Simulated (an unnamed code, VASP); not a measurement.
**Two plane-wave programs on Cu**

Contents of INCAR:

```
  PREC = Accurate
  ENCUT = 520
  EDIFF = 1E-7
  ISMEAR = 0
  SIGMA = 0.1
  LREAL = False
  LASPH = True
  NELM = 80
  ALGO = Normal
  ISIF = 2
  LWAVE = False
  LCHARG = False
  GGA = CA
  NBANDS = 12
```

Contents of KPOINTS:

```
regular mesh
0
Gamma
  15 15 15
```

Contents of POSCAR:

```
Cu
1.0
    0.0000000000      1.7588202533      1.7588202533
    1.7588202533      0.0000000000      1.7588202533
    1.7588202533      1.7588202533      0.0000000000
Cu
1
Direct
    0.0000000000      0.0000000000      0.0000000000
```

Input for the unnamed code:

```yaml
crystal:
  lattice:
    - [0.0, 1.7588202533, 1.7588202533]
    - [1.7588202533, 0.0, 1.7588202533]
    - [1.7588202533, 1.7588202533, 0.0]
  atoms:
    - { symbol: Cu, position: [0.0, 0.0, 0.0] }
hamiltonian:
  xc: lda
  pseudopotentials:
    kind: paw
    paw:
      Cu: "pseudopotentials/Cu.paw"
basis:
  ecutwfc: 420
  fft_grid_basis: typed
kpoints:
  mp_grid: { grid: [15, 15, 15], shift: [0, 0, 0] }
magnetization:
  spin_polarized: false
scf:
  occupations: { method: gaussian, width: 0.1 }
  lower_state_search: "off"
output:
  stress: true
```

Alike in both runs: task single point; functional LDA; k mesh 15 × 15 × 15; occupations gaussian, width 0.1 eV; no spin polarisation.

|  | VASP | unnamed code |
| --- | --- | --- |
| version | VASP 6.6.1 | unnamed code |
| potentials or method | VASP PAW LDA potentials, release 64 (Cu), cutoff 520 eV | plane waves (420 eV) with PAW, scalar-relativistic |
| valence electrons in the cell | 11 | 19 |

|  | VASP | unnamed code | unnamed code less VASP |
| --- | --- | --- | --- |
| pressure (GPa) | 0.7 | -0.1 | -0.84 |

LDA's correlation is that of Perdew and Zunger in VASP and of Perdew and Wang (1992) in the unnamed code. VASP's potentials hold 11 valence electrons a cell and the unnamed code's 19, so a difference there can come from the potentials and not from the codes.

Time and hardware:

- unnamed code: 1.2 s of wall time on 2 threads of an Arm Neoverse N1, started by `dft run input.yaml --threads 2 --pin off --max-ram 5120MiB --backend cpu --events-out ev --progress --plain --runs-dir out`.

Each time is that of a single run on a host shared with other jobs, which can slow it. A time includes anything else that the run computed. The unnamed code was a development build. These times show the scale of the cost.
